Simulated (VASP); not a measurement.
A run of VASP 6.6.1 is set up as follows.

INCAR

```
PREC = Accurate
ENCUT = 520
EDIFF = 1E-7
ISMEAR = 0
SIGMA = 0.03
LREAL = Auto
LASPH = T
NELM = 60
ALGO = Normal
ISIF = 2
LWAVE = F
LCHARG = T
GGA = CA
LELF = T
LVHAR = T
NELECT = 352.5
NBANDS = 202
LUSENCCL = F
```

KPOINTS

```
regular mesh
0
Gamma
  4 4 4
```

POSCAR

```
In2O3
1.0
   -5.0585000000      5.0585000000      5.0585000000
    5.0585000000     -5.0585000000      5.0585000000
    5.0585000000      5.0585000000     -5.0585000000
In O
16 24
Direct
    0.5000000000      0.5000000000      0.5000000000
    0.5000000000      0.0000000000      0.0000000000
    0.0000000000      0.5000000000      0.0000000000
    0.0000000000      0.0000000000      0.5000000000
    0.2500000000      0.7163000000      0.4663000000
    0.7500000000      0.7837000000      0.0337000000
    0.4663000000      0.2500000000      0.7163000000
    0.0337000000      0.7500000000      0.7837000000
    0.7163000000      0.4663000000      0.2500000000
    0.7837000000      0.0337000000      0.7500000000
    0.7500000000      0.2837000000      0.5337000000
    0.2500000000      0.2163000000      0.9663000000
    0.5337000000      0.7500000000      0.2837000000
    0.9663000000      0.2500000000      0.2163000000
    0.2837000000      0.5337000000      0.7500000000
    0.2163000000      0.9663000000      0.2500000000
    0.5354000000      0.7708000000      0.5470000000
    0.7238000000      0.9884000000      0.9530000000
    0.9646000000      0.5116000000      0.2354000000
    0.7762000000      0.7292000000      0.2646000000
    0.5470000000      0.5354000000      0.7708000000
    0.9530000000      0.7238000000      0.9884000000
    0.2354000000      0.9646000000      0.5116000000
    0.2646000000      0.7762000000      0.7292000000
    0.7708000000      0.5470000000      0.5354000000
    0.9884000000      0.9530000000      0.7238000000
    0.5116000000      0.2354000000      0.9646000000
    0.7292000000      0.2646000000      0.7762000000
    0.4646000000      0.2292000000      0.4530000000
    0.2762000000      0.0116000000      0.0470000000
    0.0354000000      0.4884000000      0.7646000000
    0.2238000000      0.2708000000      0.7354000000
    0.4530000000      0.4646000000      0.2292000000
    0.0470000000      0.2762000000      0.0116000000
    0.7646000000      0.0354000000      0.4884000000
    0.7354000000      0.2238000000      0.2708000000
    0.2292000000      0.4530000000      0.4646000000
    0.0116000000      0.0470000000      0.2762000000
    0.4884000000      0.7646000000      0.0354000000
    0.2708000000      0.7354000000      0.2238000000
```

Potentials or basis: VASP PAW LDA potentials, release 64 (In_d, O).

Run with:

```bash
$ cat potpaw_LDA.64/In_d/POTCAR potpaw_LDA.64/O/POTCAR > POTCAR
$ mpirun -np 1 vasp_std > vasp.out
```

(1) Estimate the largest force.

Answers

(1) 0.359 eV/Å.

Caveat: the cell carries a net charge on a neutralising background, which shifts energy and pressure.

The LDA single point behind this (40 atoms in its input) needed 4.5 min of wall time on one NVIDIA H100 GPU, with one MPI rank of AMD EPYC 7R13 (Zen 3). The host and GPU were shared with other jobs.
